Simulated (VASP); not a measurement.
# Ta3BN3 (Amm2) in VASP: a series of runs

Runs on Ta3BN3. Level: PBE. Tasks: single point.

Program: VASP 6.6.1. These are calculated values, not measurements. Logs are shortened: lines on timing, memory, paths and dates and some standing lists are left out, and cuts for length are marked.

**1. The cell of the first run**

The structure is orthorhombic, space group Amm2 (No. 38). Conventional cell: a = 6.118 Å, b = 4.115 Å, c = 7.772 Å, α = 90.00°, β = 90.00°, γ = 90.00°. Within 2.8 Å of Ta (site symmetry m) lie 3 N at 2.03 to 2.15 Å and 2 B at 2.74 Å and 1 Ta at 2.74 Å. Ta (site symmetry mm2) has 2 N at 2.06 Å and 3 B at 2.47 to 2.53 Å and 2 Ta at 2.74 Å within 2.8 Å. Within 2.0 Å of B (site symmetry mm2) lie 1 N at 1.53 Å. N (site symmetry mm2) has 1 B at 1.53 Å and 4 Ta at 2.06 to 2.15 Å within 2.2 Å. Within 1.8 Å of N (site symmetry m) lie 1 N at 1.34 Å.

The cell was generated, and may not be a known phase.

**2. Single point, PBE**

Contents of INCAR:

```
PREC = Accurate
ENCUT = 600
EDIFF = 1E-6
ISMEAR = 0
SIGMA = 0.15
LREAL = False
LASPH = True
NELM = 120
ALGO = Normal
ISIF = 2
LWAVE = False
LCHARG = False
GGA = PE
NBANDS = 34
GGA_COMPAT = False
```

Contents of KPOINTS:

```
Automatic mesh
0
Gamma
  2 3 3
```

Contents of POSCAR:

```
Ta3BN3
1.0
    6.1176201530      0.0000000000      0.0000000000
    0.0000000000      2.0573545364      3.8861867144
    0.0000000000     -2.0573545364      3.8861867144
Ta B N
3 1 3
Direct
    0.2575297328      0.5595089789      0.5595089789
    0.7424702672      0.5595089789      0.5595089789
    0.0000000000      0.8483205252      0.8483205252
    0.0000000000      0.1736175409      0.1736175409
    0.0000000000      0.3708560516      0.3708560516
    0.5000000000      0.2306017748      0.9051618897
    0.5000000000      0.9051618897      0.2306017748
```

Potentials or basis: VASP PAW PBE potentials, release 64 (Ta_pv, B, N).

Command:

```bash
> cat potpaw_PBE.64/Ta_pv/POTCAR potpaw_PBE.64/B/POTCAR potpaw_PBE.64/N/POTCAR > POTCAR
> mpirun -np 1 vasp_std > vasp.out
```

OUTCAR:

```text
PREC = Accurate
   ENCUT = 600
   EDIFF = 1E-6
   ISMEAR = 0
   LREAL = False
   LASPH = True
   NELM = 120
   ISIF = 2
   GGA = PE

 ion  position               nearest neighbor table
   1  0.258  0.560  0.560-   6 2.03   7 2.03   5 2.15   4 2.74   4 2.74   3 2.74   2 2.97   3 3.07
                             3 3.07   2 3.15
   2  0.742  0.560  0.560-   6 2.03   7 2.03   5 2.15   4 2.74   4 2.74   3 2.74   1 2.97   3 3.07
                             3 3.07   1 3.15
   3  0.000  0.848  0.848-   5 2.06   5 2.06   4 2.47   4 2.47   4 2.53   2 2.74   1 2.74   1 3.07
                             2 3.07   2 3.07   1 3.07
   4  0.000  0.174  0.174-   5 1.53   3 2.47   3 2.47   3 2.53   1 2.74   2 2.74   1 2.74   2 2.74

   5  0.000  0.371  0.371-   4 1.53   3 2.06   3 2.06   2 2.15   1 2.15
   6  0.500  0.231  0.905-   7 1.34   2 2.03   1 2.03
   7  0.500  0.905  0.231-   6 1.34   2 2.03   1 2.03

  LATTYP: Found a base centered orthorhombic cell.
 ALAT       =     4.1147090728
 B/A-ratio  =     1.8889241721
 C/A-ratio  =     1.4867685770

  Lattice vectors:

 A1 = (   0.0000000000,   2.0573545364,  -3.8861867144)
 A2 = (   0.0000000000,   2.0573545364,   3.8861867144)
 A3 = (   6.1176201530,   0.0000000000,   0.0000000000)

Analysis of symmetry for initial positions (statically):
=====================================================================
 Subroutine PRICEL returns:
 Original cell was already a primitive cell.

 Routine SETGRP: Setting up the symmetry group for a
 base centered orthorhombic supercell.

 Subroutine GETGRP returns: Found  4 space group operations
 (whereof  4 operations were pure point group operations)
 out of a pool of  8 trial point group operations.

The static configuration has the point symmetry C_2v.

Analysis of symmetry for dynamics (positions and initial velocities):
=====================================================================
 Subroutine PRICEL returns:
 Original cell was already a primitive cell.

 Routine SETGRP: Setting up the symmetry group for a
 base centered orthorhombic supercell.

 Subroutine GETGRP returns: Found  4 space group operations
 (whereof  4 operations were pure point group operations)
 out of a pool of  8 trial point group operations.

The dynamic configuration has the point symmetry C_2v.

 Subroutine INISYM returns: Found  4 space group operations
 (whereof  4 operations are pure point group operations),
 and found     1 'primitive' translations

[... 93 lines left out ...]
   ISIF   =      2    stress and relaxation
   ISYM   =      2    0-nonsym 1-usesym 2-fastsym
   POTIM  = 0.5000    time-step for ionic-motion
   TEBEG  =    0.0;   TEEND  =   0.0 temperature during run
   PSTRESS=    0.0 pullay stress
   NELECT =      51.0000    total number of electrons
   NUPDOWN=      -1.0000    fix difference up-down
   EMIN   =  10.00;   EMAX   =-10.00  energy-range for DOS
   EFERMI =   0.00;   METHOD = LEGACY
   ISMEAR =     0;   SIGMA  =   0.15  broadening in eV -4-tet -1-fermi 0-gaus
   EFERMI_NEDOS =   21; number of points for ismear=-14 and -15
   IALGO  =     38    algorithm
   IMIX   =      4    mixing-type and parameters
     AMIX     =   0.40;   BMIX     =  1.00
     AMIX_MAG =   1.60;   BMIX_MAG =  1.00
  volume/ion in A,a.u.               =      13.97        94.31
  Fermi-wavevector in a.u.,A,eV,Ry     =   1.317599  2.489900 23.620613  1.736066
  Thomas-Fermi vector in A             =   2.447628
   LORBIT       =      0    0 simple, 1 ext, 2 COOP (PROOUT), +10 PAW based schemes
   GGA     = PE    functional components
   LHFCALC =     F    Hartree Fock is set to
   AEXX    =    0.0000 exact exchange contribution
   IVDW    =     0    specifies the selected vdW correction
   LEPSILON=     F    determine dielectric tensor
   LRPA    =     F    only Hartree local field effects (RPA)
 non-spin polarized calculation
 Gauss-broadening in eV      SIGMA  =   0.15
  energy-cutoff  :      600.00
  volume of cell :       97.82
 maximum number of plane-waves:      3278
 NGX is ok and might be reduce to    50

 number of electron      51.0000001 magnetization

 Free energy of the ion-electron system (eV)
  ---------------------------------------------------
  ext. energy  EPLUGINS =         0.00000000
  ---------------------------------------------------
  free energy    TOTEN  =       -67.37928478 eV

  energy without entropy =      -67.35798374  energy(sigma->0) =      -67.36863426

 E-fermi :   4.7575     XC(G=0): -11.1980

 val. band max:        4.6614145734   @ k =   0.0000  -0.3333   0.3333
 cond. band min:       4.8757558213   @ k =   0.5000  -0.3333   0.3333
 fundamental gap:      0.2143412479
 Fermi energy:         4.7574949353

 k-point     1 :       0.0000    0.0000    0.0000
  band No.  band energies     occupation
      1     -30.4037      2.00000
      2     -30.0925      2.00000
      3     -30.0184      2.00000
      4     -29.9239      2.00000
      5     -29.8343      2.00000
      6     -29.7916      2.00000
[... 285 lines left out ...]
     33       9.2286      0.00000
     34       9.4884      0.00000

------------------------ aborting loop because EDIFF is reached ----------------------------------------

  FORCE on cell =-STRESS in cart. coord.  units (eV):
  Direction    XX          YY          ZZ          XY          YZ          ZX
  --------------------------------------------------------------------------------------
  -------------------------------------------------------------------------------------
  Total        0.2041941      0.3643383      0.0723252      0.0000000      0.0000000      0.0000000
  in kB        3.3443252      5.9671934      1.1845549      0.0000000      0.0000000      0.0000000
  external PRESSURE =       3.4986912 kB  Pullay stress =       0.0000000 kB

 VOLUME and BASIS-vectors are now :
 -----------------------------------------------------------------------------
  energy-cutoff  :      600.00
  volume of cell :       97.82
      direct lattice vectors                 reciprocal lattice vectors
     6.117620153  0.000000000  0.000000000     0.163462257  0.000000000  0.000000000
     0.000000000  2.057354536  3.886186714     0.000000000  0.243030548  0.128660828
     0.000000000 -2.057354536  3.886186714     0.000000000 -0.243030548  0.128660828

 POSITION                                       TOTAL-FORCE (eV/Angst)
 -----------------------------------------------------------------------------------
      1.57547      0.00000      4.34871        -0.034391      0.000000     -0.012125
      4.54215      0.00000      4.34871         0.034391      0.000000     -0.012125
      0.00000      0.00000      6.59346         0.000000      0.000000      0.043545
      0.00000      0.00000      1.34942         0.000000      0.000000     -0.020395
      0.00000      0.00000      2.88243         0.000000      0.000000     -0.012716
      3.05881     -1.38781      4.41379         0.000000      0.033622      0.006908
      3.05881      1.38781      4.41379         0.000000     -0.033622      0.006908
 -----------------------------------------------------------------------------------
    total drift:                               -0.000000      0.000000      0.000463

  FREE ENERGIE OF THE ION-ELECTRON SYSTEM (eV)
  ---------------------------------------------------
  free  energy   TOTEN  =       -67.3792847841 eV

  energy  without entropy=      -67.3579837357  energy(sigma->0) =      -67.36863426
```

OSZICAR:

```text
N       E                     dE             d eps       ncg     rms          rms(c)
DAV:   1     0.488482617470E+03    0.48848E+03   -0.29983E+04   544   0.166E+03
DAV:   2    -0.416298965446E+02   -0.53011E+03   -0.51153E+03   624   0.458E+02
DAV:   3    -0.749261232230E+02   -0.33296E+02   -0.32711E+02   702   0.110E+02
DAV:   4    -0.756472109501E+02   -0.72109E+00   -0.71675E+00   672   0.161E+01
DAV:   5    -0.756680255098E+02   -0.20815E-01   -0.20788E-01   736   0.226E+00    0.358E+01
DAV:   6    -0.684685082027E+02    0.71995E+01   -0.51499E+01   726   0.366E+01    0.162E+01
DAV:   7    -0.675809678941E+02    0.88754E+00   -0.78624E+00   696   0.146E+01    0.110E+01
DAV:   8    -0.673980759695E+02    0.18289E+00   -0.12175E+00   744   0.659E+00    0.306E+00
DAV:   9    -0.673808975924E+02    0.17178E-01   -0.15158E-01   696   0.255E+00    0.481E-01
DAV:  10    -0.673795227019E+02    0.13749E-02   -0.36307E-02   680   0.117E+00    0.283E-01
DAV:  11    -0.673792709827E+02    0.25172E-03   -0.30641E-03   680   0.406E-01    0.161E-01
DAV:  12    -0.673792762516E+02   -0.52690E-05   -0.14350E-03   720   0.229E-01    0.500E-02
DAV:  13    -0.673792765748E+02   -0.32320E-06   -0.20571E-04   688   0.936E-02    0.236E-02
DAV:  14    -0.673792847541E+02   -0.81792E-05   -0.45402E-05   648   0.308E-02    0.696E-03
DAV:  15    -0.673792847841E+02   -0.29972E-07   -0.39564E-06   560   0.106E-02
   1 F= -.67379285E+02 E0= -.67368634E+02  d E =-.213010E-01
```

stdout:

```text
POSCAR found type information on POSCAR TaB N
 POSCAR found :  3 types and       7 ions
 scaLAPACK will be used
 LDA part: xc-table for (Slater+PW92), standard interpolation
 POSCAR, INCAR and KPOINTS ok, starting setup
 FFT: planning ... GRIDC
 FFT: planning ... GRID_SOFT
 FFT: planning ... GRID
 WAVECAR not read
 entering main loop
```

Run time: 49 s. Hardware: 1 thread of Intel Xeon (Emerald Rapids), shared host; peak memory 0.25 GiB.

Results:

```yaml
Free_energy: -67.3793 eV
Pressure: 0.3 GPa
Largest_force: 0.044 eV/Å
Band_gap_on_the_k_mesh: zero (an odd number of electrons rules out a gap without spin polarisation)
```

Forces on the atoms (eV/Å):
```
Ta  -0.034  0.000 -0.012
Ta   0.034  0.000 -0.012
Ta   0.000  0.000  0.044
B    0.000  0.000 -0.020
N    0.000  0.000 -0.013
N    0.000  0.034  0.007
N    0.000 -0.034  0.007
```

Caveat: the k points lie up to 0.58 Å⁻¹ apart, too coarse for converged energies and pressures of a metal; spin-orbit coupling is left out, which moves the levels of the heavy elements; an odd number of electrons without spin polarisation forces a metal; a magnetic or distorted state may lie lower.

**3. Single point, PBE**

This run uses another cell than the first one, of 11.54 Å³/atom.

Contents of INCAR:

```
SYSTEM = Ta3BN3
PREC = Accurate ; ENCUT = 600
EDIFF = 1E-6 ; ISMEAR = 0
SIGMA = 0.15 ; LREAL = .False.
LASPH = .True. ; NELM = 120
ALGO = Normal ; ISIF = 2
LWAVE = .False. ; LCHARG = .False.
GGA = PE ; NBANDS = 34
GGA_COMPAT = .False.
```

Contents of KPOINTS:

```
regular mesh
0
Gamma
  2 3 3
  0 0 0
```

Contents of POSCAR:

```
Ta3BN3
1.0
    4.6317509791      0.0000000000      0.0000000000
    0.0000000000      3.0618663850      2.8469319424
    0.0000000000     -3.0618663850      2.8469319424
Ta B N
3 1 3
Direct
    0.5000000000      0.1784783396      0.7024774998
    0.5000000000      0.7024774998      0.1784783396
    0.0000000000      0.6995318701      0.6995318701
    0.0000000000      0.2856964742      0.2856964742
    0.2551423844      0.1336060663      0.1336060663
    0.7448576156      0.1336060663      0.1336060663
    0.5000000000      0.6768015236      0.6768015236
```

Potentials or basis: VASP PAW PBE potentials, release 64 (Ta_pv, B, N).

Command:

```bash
> cat potpaw_PBE.64/Ta_pv/POTCAR potpaw_PBE.64/B/POTCAR potpaw_PBE.64/N/POTCAR > POTCAR
> mpirun -np 1 vasp_std > vasp.out
```

It took 44 s on 1 thread of Intel Xeon (Emerald Rapids), shared host; peak memory 0.22 GiB.

The run converged. Its results:

```
Free energy            : -67.9802 eV
Pressure               : 0.5 GPa
Largest force          : 0.052 eV/Å
Band gap on the k mesh : zero (an odd number of electrons rules out a gap without spin polarisation)
```

Forces on the atoms (eV/Å):
```
Ta   0.000  0.052 -0.002
Ta   0.000 -0.052 -0.002
Ta   0.000  0.000 -0.048
B    0.000  0.000  0.016
N   -0.007  0.000  0.043
N    0.007  0.000  0.043
N    0.000  0.000 -0.049
```

Stress tensor (GPa, compression positive):
```
-0.12  0.00  0.00
 0.00  1.10  0.00
 0.00  0.00  0.62
```

Levels at points of the mesh, in eV from the Fermi level:
```tsv
k point	band 23	band 24	band 25	band 26	band 27	band 28
(0.00, 0.00, 0.00)	-2.81	-1.97	-1.17	0.29	0.44	1.58
(0.50, 0.00, 0.00)	-2.24	-1.69	-0.48	-0.05	0.28	0.81
```

Caveat: the k points lie up to 0.68 Å⁻¹ apart, too coarse for converged energies and pressures of a metal; spin-orbit coupling is left out, which moves the levels of the heavy elements; an odd number of electrons without spin polarisation forces a metal; a magnetic or distorted state may lie lower.

The gap in the log of VASP goes by the Fermi energy; the results here count the filled bands.